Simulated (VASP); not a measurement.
# Si7IrC8 in VASP: a series of runs

Si7IrC8 is run at these levels: PBEsol; tasks: single point.

Everything below comes from runs of VASP 6.6.1. Logs are shortened: lines on timing, memory, paths and dates and some standing lists are left out, and cuts for length are marked.

## (1) The cell of the first run

The typed cell holds 16 atoms: a = 6.163 Å, b = 6.163 Å, c = 6.163 Å, α = 60.00°, β = 60.00°, γ = 60.00°.

## (2) Single point, PBEsol

Input file INCAR:

```
SYSTEM = Si7IrC8
PREC = Accurate
ENCUT = 520
EDIFF = 1E-6
ISMEAR = 0
SIGMA = 0.05
LREAL = Auto
LASPH = .True.
NELM = 80
ALGO = Normal
ISIF = 2
LWAVE = .False.
LCHARG = .False.
GGA = PS
NBANDS = 48
```

Input file KPOINTS:

```
regular mesh
0
Gamma
  3 3 3
  0 0 0
```

Input file POSCAR:

```
Si7IrC8
1.0
    0.0000000000      4.3580000000      4.3580000000
    4.3580000000      0.0000000000      4.3580000000
    4.3580000000      4.3580000000      0.0000000000
Ir Si C
1 7 8
Direct
    0.9995753453      0.0015029427      0.0002304330
    0.9972432117      0.9991281494      0.5026085574
    0.9972476670      0.5038336408      0.9979256001
    0.9972349040      0.5038520296      0.5026087530
    0.5019457938      0.9991231967      0.9979043920
    0.5019447786      0.9991399226      0.5026099872
    0.5019433348      0.5038529042      0.9979098237
    0.4995853849      0.5014797556      0.5002705410
    0.1307385745      0.1326082100      0.1314138806
    0.1307345834      0.1326487794      0.6067902540
    0.1307592649      0.6080510207      0.1314134385
    0.1252109670      0.6262714315      0.6250705193
    0.6061283077      0.1326557125      0.1313956722
    0.6243869961      0.1271006901      0.6250546378
    0.6243956051      0.6262689277      0.1258969545
    0.6243809936      0.6262861798      0.6250538731
```

Potentials or basis: VASP PAW PBE potentials, release 64 (Ir, Si, C).

Launch:

```
$ cat potpaw_PBE.64/Ir/POTCAR potpaw_PBE.64/Si/POTCAR potpaw_PBE.64/C/POTCAR > POTCAR
$ mpirun -np 1 vasp_std > vasp.out
```

OUTCAR:

```text
SYSTEM = Si7IrC8
   PREC = Accurate
   ENCUT = 520
   EDIFF = 1E-6
   ISMEAR = 0
   LREAL = Auto
   LASPH = .True.
   NELM = 80
   ISIF = 2
   GGA = PS

 ion  position               nearest neighbor table
   1  1.000  0.002  0.000-  10 1.98  13 1.98  11 1.98   9 1.98   2 3.08   5 3.08   3 3.08   4 3.08
                             7 3.08   6 3.08   6 3.08   7 3.08   3 3.08   4 3.08   5 3.08   2 3.08
   2  0.997  0.999  0.503-   9 1.87  10 1.87  14 1.88  12 1.88   4 3.05   6 3.05   5 3.05   3 3.05
                             1 3.08   8 3.08   8 3.08   1 3.08   3 3.11   5 3.11   6 3.11   4 3.11
   3  0.997  0.504  0.998-  11 1.87   9 1.87  15 1.88  12 1.88   5 3.05   7 3.05   2 3.05   4 3.05
                             1 3.08   8 3.08   8 3.08   1 3.08   4 3.11   2 3.11   7 3.11   5 3.11
   4  0.997  0.504  0.503-  11 1.87  10 1.87  16 1.88  12 1.88   2 3.05   6 3.05   7 3.05   3 3.05
                             1 3.08   8 3.08   8 3.08   1 3.08   3 3.11   7 3.11   6 3.11   2 3.11
   5  0.502  0.999  0.998-   9 1.87  13 1.87  14 1.88  15 1.88   7 3.05   6 3.05   3 3.05   2 3.05
                             1 3.08   8 3.08   8 3.08   1 3.08   2 3.11   3 3.11   6 3.11   7 3.11
   6  0.502  0.999  0.503-  10 1.87  13 1.87  14 1.88  16 1.88   5 3.05   4 3.05   2 3.05   7 3.05
                             8 3.08   1 3.08   1 3.08   8 3.08   7 3.11   2 3.11   4 3.11   5 3.11
   7  0.502  0.504  0.998-  11 1.87  13 1.87  15 1.88  16 1.88   5 3.05   6 3.05   4 3.05   3 3.05
                             1 3.08   8 3.08   8 3.08   1 3.08   3 3.11   4 3.11   6 3.11   5 3.11
   8  0.500  0.501  0.500-  15 1.88  12 1.88  14 1.88  16 1.88   6 3.08   2 3.08   4 3.08   5 3.08
                             7 3.08   3 3.08   3 3.08   2 3.08   4 3.08   5 3.08   7 3.08   6 3.08
   9  0.131  0.133  0.131-   2 1.87   5 1.87   3 1.87   1 1.98
  10  0.131  0.133  0.607-   2 1.87   4 1.87   6 1.87   1 1.98
  11  0.131  0.608  0.131-   7 1.87   4 1.87   3 1.87   1 1.98
  12  0.125  0.626  0.625-   3 1.88   2 1.88   4 1.88   8 1.88
  13  0.606  0.133  0.131-   7 1.87   5 1.87   6 1.87   1 1.98
  14  0.624  0.127  0.625-   6 1.88   5 1.88   2 1.88   8 1.88
  15  0.624  0.626  0.126-   3 1.88   5 1.88   7 1.88   8 1.88
  16  0.624  0.626  0.625-   6 1.88   4 1.88   7 1.88   8 1.88

  LATTYP: Found a face centered cubic cell.
 ALAT       =     8.7160000000

  Lattice vectors:

 A1 = (   0.0000000000,   4.3580000000,   4.3580000000)
 A2 = (   4.3580000000,   0.0000000000,   4.3580000000)
 A3 = (   4.3580000000,   4.3580000000,   0.0000000000)

Analysis of symmetry for initial positions (statically):
=====================================================================
 Subroutine PRICEL returns:
 Original cell was already a primitive cell.

 Routine SETGRP: Setting up the symmetry group for a
 face centered cubic supercell.

 Subroutine GETGRP returns: Found  1 space group operations
 (whereof  1 operations were pure point group operations)
 out of a pool of 48 trial point group operations.

The static configuration has the point symmetry C_1 .

Analysis of symmetry for dynamics (positions and initial velocities):
=====================================================================
 Subroutine PRICEL returns:
 Original cell was already a primitive cell.

 Routine SETGRP: Setting up the symmetry group for a
 face centered cubic supercell.

 Subroutine GETGRP returns: Found  1 space group operations
 (whereof  1 operations were pure point group operations)
 out of a pool of 48 trial point group operations.

The dynamic configuration has the point symmetry C_1 .

 Subroutine INISYM returns: Found  1 space group operations
 (whereof  1 operations are pure point group operations),
 and found     1 'primitive' translations

----------------------------------------------------------------------------------------

                                     Primitive cell

  volume of cell :     165.5357

  direct lattice vectors                    reciprocal lattice vectors
     0.000000000  4.358000000  4.358000000    -0.114731528  0.114731528  0.114731528
     4.358000000  0.000000000  4.358000000     0.114731528 -0.114731528  0.114731528
     4.358000000  4.358000000  0.000000000     0.114731528  0.114731528 -0.114731528

  length of vectors
     6.163142705  6.163142705  6.163142705     0.198720836  0.198720836  0.198720836

  position of ions in fractional coordinates (direct lattice)
     0.999575345  0.001502943  0.000230433
     0.997243212  0.999128149  0.502608557
     0.997247667  0.503833641  0.997925600
     0.997234904  0.503852030  0.502608753
     0.501945794  0.999123197  0.997904392
     0.501944779  0.999139923  0.502609987
[... 45 lines left out ...]
  Length of vectors
     0.066240279  0.066240279  0.066240279

  Shift w.r.t. Gamma in fractional coordinates (k-lattice)
     0.000000000  0.000000000  0.000000000

 Subroutine IBZKPT returns following result:
 ===========================================

 Found     14 irreducible k-points:

 Following reciprocal coordinates:
            Coordinates               Weight
  0.000000  0.000000  0.000000      1.000000
  0.333333  0.000000  0.000000      2.000000
  0.000000  0.333333  0.000000      2.000000
  0.000000  0.000000  0.333333      2.000000
  0.333333  0.333333  0.333333      2.000000
  0.333333  0.333333  0.000000      2.000000
  0.000000  0.333333  0.333333      2.000000
  0.333333  0.000000  0.333333      2.000000
 -0.333333  0.333333  0.000000      2.000000
  0.000000 -0.333333  0.333333      2.000000
  0.333333  0.000000 -0.333333      2.000000
  0.333333  0.333333 -0.333333      2.000000
 -0.333333  0.333333 -0.333333      2.000000
  0.333333 -0.333333 -0.333333      2.000000
   k-points           NKPTS =     14   k-points in BZ     NKDIM =     14   number of bands    NBANDS=     48
   number of dos      NEDOS =    301   number of ions     NIONS =     16
   total plane-waves  NPLWV = 110592
   dimension x,y,z NGX =    48 NGY =   48 NGZ =   48
   dimension x,y,z NGXF=    96 NGYF=   96 NGZF=   96
   ions per type =               1   7   8
   NGX,Y,Z   is equivalent  to a cutoff of  12.95, 12.95, 12.95 a.u.
   NGXF,Y,Z  is equivalent  to a cutoff of  25.90, 25.90, 25.90 a.u.
 SYSTEM =  Si7IrC8
   PREC   = accura    normal or accurate (medium, high low for compatibility)
   ISTART =      0    job   : 0-new  1-cont  2-samecut
   ICHARG =      2    charge: 1-file 2-atom 10-const
   ISPIN  =      1    spin polarized calculation?
   LNONCOLLINEAR =      F non collinear calculations
   LSORBIT =      F    spin-orbit coupling
   LASPH  =      T    aspherical Exc in radial PAW
   ENCUT  =  520.0 eV  38.22 Ry    6.18 a.u.  11.46 11.46 11.46*2*pi/ulx,y,z
   NELM   =     80;   NELMIN=  2; NELMDL= -5     # of ELM steps
   EDIFF  = 0.1E-05   stopping-criterion for ELM
   LREAL  =      T    real-space projection
   EDIFFG = 0.1E-04   stopping-criterion for IOM
   NSW    =      0    number of steps for IOM
   IBRION =     -1    ionic relax: 0-MD 1-quasi-New 2-CG
   NFREE  =      0    steps in history (QN), initial steepest desc. (CG)
   ISIF   =      2    stress and relaxation
   ISYM   =      2    0-nonsym 1-usesym 2-fastsym
   POTIM  = 0.5000    time-step for ionic-motion
   TEBEG  =    0.0;   TEEND  =   0.0 temperature during run
   PSTRESS=    0.0 pullay stress
   NELECT =      69.0000    total number of electrons
   NUPDOWN=      -1.0000    fix difference up-down
   EMIN   =  10.00;   EMAX   =-10.00  energy-range for DOS
   EFERMI =   0.00;   METHOD = LEGACY
   ISMEAR =     0;   SIGMA  =   0.05  broadening in eV -4-tet -1-fermi 0-gaus
   EFERMI_NEDOS =   21; number of points for ismear=-14 and -15
   IALGO  =     38    algorithm
   IMIX   =      4    mixing-type and parameters
     AMIX     =   0.40;   BMIX     =  1.00
     AMIX_MAG =   1.60;   BMIX_MAG =  1.00
  volume/ion in A,a.u.               =      10.35        69.82
  Fermi-wavevector in a.u.,A,eV,Ry     =   1.222909  2.310962 20.347584  1.495505
  Thomas-Fermi vector in A             =   2.358038
   LORBIT       =      0    0 simple, 1 ext, 2 COOP (PROOUT), +10 PAW based schemes
   GGA     = PS    functional components
   LHFCALC =     F    Hartree Fock is set to
   AEXX    =    0.0000 exact exchange contribution
   IVDW    =     0    specifies the selected vdW correction
   LEPSILON=     F    determine dielectric tensor
   LRPA    =     F    only Hartree local field effects (RPA)
 non-spin polarized calculation
 Gauss-broadening in eV      SIGMA  =   0.05
  energy-cutoff  :      520.00
  volume of cell :      165.54
 maximum number of plane-waves:      4477
 NGX is ok and might be reduce to    48

 number of electron      69.0000002 magnetization

 Free energy of the ion-electron system (eV)
  ---------------------------------------------------
  ext. energy  EPLUGINS =         0.00000000
  ---------------------------------------------------
  free energy    TOTEN  =      -126.95831237 eV

  energy without entropy =     -126.94927679  energy(sigma->0) =     -126.95379458

 E-fermi :   9.3465     XC(G=0): -11.7648

 val. band max:        9.3372533059   @ k =   0.3333   0.3333   0.0000
 cond. band min:       9.5075959066   @ k =   0.3333   0.0000  -0.3333
 fundamental gap:      0.1703426007
 Fermi energy:         9.3464690017

 k-point     1 :       0.0000    0.0000    0.0000
  band No.  band energies     occupation
      1      -7.3034      2.00000
      2      -3.9335      2.00000
      3      -3.9333      2.00000
      4      -3.9332      2.00000
      5      -3.5451      2.00000
      6      -2.3872      2.00000
[... 675 lines left out ...]
     45      15.5271      0.00000
     46      15.5929      0.00000
 [bands above 46 left out]

------------------------ aborting loop because EDIFF is reached ----------------------------------------

  FORCE on cell =-STRESS in cart. coord.  units (eV):
  Direction    XX          YY          ZZ          XY          YZ          ZX
  --------------------------------------------------------------------------------------
  -------------------------------------------------------------------------------------
  Total        8.0599203      8.0527648      8.0562139      0.0008892      0.0011331      0.0021413
  in kB       78.0098884     77.9406321     77.9740150      0.0086064      0.0109669      0.0207254
  external PRESSURE =      77.9748452 kB  Pullay stress =       0.0000000 kB

 VOLUME and BASIS-vectors are now :
 -----------------------------------------------------------------------------
  energy-cutoff  :      520.00
  volume of cell :      165.54
      direct lattice vectors                 reciprocal lattice vectors
     0.000000000  4.358000000  4.358000000    -0.114731528  0.114731528  0.114731528
     4.358000000  0.000000000  4.358000000     0.114731528 -0.114731528  0.114731528
     4.358000000  4.358000000  0.000000000     0.114731528  0.114731528 -0.114731528

 POSITION                                       TOTAL-FORCE (eV/Angst)
 -----------------------------------------------------------------------------------
      0.00755      4.35715      4.36270         0.000642      0.000265      0.000314
      6.54457      6.53635      8.70019        -0.003618      0.000420     -0.010354
      6.54467      8.69497      6.54171        -0.003437     -0.007656     -0.000733
      4.38616      6.53632      6.54174         0.004992      0.001113     -0.001382
      8.70305      6.53635      6.54166        -0.009121      0.000129     -0.001545
      6.54463      4.37785      6.54173        -0.003579      0.007725     -0.001211
[... 8 lines left out ...]
      3.27794      3.26977      5.45040         0.010420      0.002407     -0.001652
      5.45334      5.44504      5.45041         0.000105     -0.004821     -0.001109
 -----------------------------------------------------------------------------------
    total drift:                                0.041989      0.000188      0.017359

  FREE ENERGIE OF THE ION-ELECTRON SYSTEM (eV)
  ---------------------------------------------------
  free  energy   TOTEN  =      -126.9583123721 eV

  energy  without entropy=     -126.9492767860  energy(sigma->0) =     -126.95379458
```

It took 2.3 min on 1 thread of AMD EPYC 9R45 (Zen 5), shared host; peak memory 0.32 GiB.

What came out:

- Free energy: -126.9583 eV
- Pressure: 7.8 GPa
- Largest force: 0.013 eV/Å
- Band gap on the k mesh: zero (an odd number of electrons rules out a gap without spin polarisation)

Forces in eV/Å, atoms in the order of the input:
```
Ir   0.001  0.000  0.000
Si  -0.004  0.000 -0.010
Si  -0.003 -0.008 -0.001
Si   0.005  0.001 -0.001
Si  -0.009  0.000 -0.002
Si  -0.004  0.008 -0.001
Si  -0.003  0.000  0.006
Si  -0.002  0.000  0.000
C    0.008  0.007  0.007
C   -0.009 -0.005  0.006
C   -0.008  0.006 -0.009
C    0.001  0.003  0.008
C    0.007 -0.005 -0.007
C    0.009 -0.005  0.007
C    0.010  0.002 -0.002
C    0.000 -0.005 -0.001
```

Levels at points of the mesh, in eV from the Fermi level:
```csv
k point,band 33,band 34,band 35,band 36,band 37,band 38
"(0.00, 0.00, 0.00)",-1.46,-1.46,-0.01,-0.01,-0.01,2.74
```

Caveat: the k points lie up to 0.42 Å⁻¹ apart, too coarse for converged energies and pressures of a metal; the PAW data sets were made with another functional, which shifts forces and pressure a little; spin-orbit coupling is left out, which moves the levels of the heavy elements; an odd number of electrons without spin polarisation forces a metal; a magnetic or distorted state may lie lower.

## (3) Single point, PBEsol, collinear spin

Input file INCAR:

```
SYSTEM = Si7IrC8
ALGO = Normal
EDIFF = 1E-6
ENCUT = 520
GGA = PS
ISIF = 2
ISMEAR = 0
ISPIN = 2
LASPH = .True.
LCHARG = .False.
LMAXMIX = 4
LORBIT = 11
LREAL = Auto
LWAVE = .False.
MAGMOM = 5 0 0 0 0 0 0 0 0 0 0 0 0 0 0 0
NBANDS = 52
NELM = 150
PREC = Accurate
SIGMA = 0.05
```

Input file KPOINTS:

```
k-points
0
Gamma
  3 3 3
  0 0 0
```

POSCAR is that of step 2.

Potentials or basis: VASP PAW PBE potentials, release 64 (Ir, Si, C).

Launch:

```
$ cat potpaw_PBE.64/Ir/POTCAR potpaw_PBE.64/Si/POTCAR potpaw_PBE.64/C/POTCAR > POTCAR
$ mpirun -np 1 vasp_std > vasp.out
```

Run time: 4.9 min. Hardware: 1 thread of AMD EPYC 9R45 (Zen 5), shared host; peak memory 0.45 GiB.

Results (log left out):

| Property | Result |
| --- | --- |
| Free energy | -126.9583 eV |
| Pressure | 7.8 GPa |
| Largest force | 0.012 eV/Å |
| Net moment | -0.01 μB per cell |
| Valence electrons inside the program's atomic spheres | Ir 8.84; Si 1.70, 1.68 (each value once); C 2.51, 2.54 (each value once) |

Forces on the atoms (eV/Å):
```
Ir   0.001  0.000  0.000
Si  -0.004  0.000 -0.011
Si  -0.003 -0.008 -0.001
Si   0.005  0.001 -0.001
Si  -0.009  0.000 -0.002
Si  -0.004  0.008 -0.001
Si  -0.003  0.000  0.006
Si  -0.002  0.000  0.000
C    0.007  0.006  0.007
C   -0.008 -0.005  0.005
C   -0.007  0.006 -0.008
C    0.001  0.003  0.008
C    0.007 -0.005 -0.007
C    0.009 -0.005  0.007
C    0.010  0.002 -0.002
C    0.000 -0.005 -0.001
```

Levels at points of the mesh, in eV from the Fermi level:
Spin up:
| k point | band 31 | band 32 | band 33 | band 34 | band 35 | band 36 | band 37 | band 38 | band 39 | band 40 |
| --- | --- | --- | --- | --- | --- | --- | --- | --- | --- | --- |
| (0.00, 0.00, 0.00) | -1.75 | -1.75 | -1.46 | -1.46 | -0.01 | -0.01 | -0.01 | 2.74 | 2.75 | 2.75 |
Spin down:
```csv
k point,band 31,band 32,band 33,band 34,band 35,band 36,band 37,band 38,band 39,band 40
"(0.00, 0.00, 0.00)",-1.75,-1.75,-1.46,-1.46,-0.01,-0.01,-0.01,2.74,2.74,2.74
```

Caveat: the k points lie up to 0.42 Å⁻¹ apart; the PAW data sets were made with another functional, which shifts forces and pressure a little; spin-orbit coupling is left out, which moves the levels of the heavy elements.

The gap in the log of VASP goes by the Fermi energy; the results here count the filled bands.